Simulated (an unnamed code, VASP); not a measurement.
# Sn2HO2 in VASP and in the unnamed code

```
CELL_PARAMETERS angstrom
3.82016 0.00000 0.00000
0.00000 3.82016 0.00000
0.00000 0.00000 19.46304
ATOMIC_POSITIONS crystal
Sn 0.75000 0.25000 0.20552
Sn 0.25000 0.75000 0.32693
O 0.25000 0.25000 0.26622
O 0.75000 0.75000 0.26622
H 0.25000 0.00000 0.43996
```

Alike in both runs: task single point; functional PBE; dispersion D3(BJ); k mesh 7 × 7 × 1; occupations gaussian, width 0.05 eV; collinear spin.

|  | VASP | unnamed code |
| --- | --- | --- |
| version | VASP 6.6.1 | unnamed code |
| potentials or method | VASP PAW PBE potentials, release 64 (Sn_d, O, H) | scalar-relativistic, plane waves, PAW |
| plane-wave cutoff (eV) | 520 | 420 |
| valence electrons in the cell | 41 | 41 |

The unnamed code gave:

```
gap on the k mesh at the Fermi level (eV)                     : 0.65
least direct gap on the mesh (eV)                             : 1.08
rms of the force components (eV/Å)                            : 0.172
net moment per atom (μB)                                      : 0.20
size of the moment on the site where the two differ most (μB) : 0.54
```

Task: Estimate VASP's values.

Result: gap on the k mesh at the Fermi level (eV): 0.63; least direct gap on the mesh (eV): 1.07; rms of the force components (eV/Å): 0.187; net moment per atom (μB): 0.20; size of the moment on the site where the two differ most (μB): 0.28.

Site moments also hang on the region over which each program counts them.

Time and hardware:

|  | VASP | unnamed code |
| --- | --- | --- |
| wall time | not given | 37 s |
| run on | 1 core | 1 thread |
| processor | virtual AMD Turin | Arm Neoverse V1 |
| launch command | `mpirun -np 1 vasp_std > vasp.out` | `dft run input.yaml --threads 1 --pin off --max-ram 3072MiB --backend cpu --events-out ev --progress --plain --runs-dir out` |

Each time is that of a single run on a shared host, so it is rough. A run may also have computed things that aren't shown. The unnamed code was a development build.
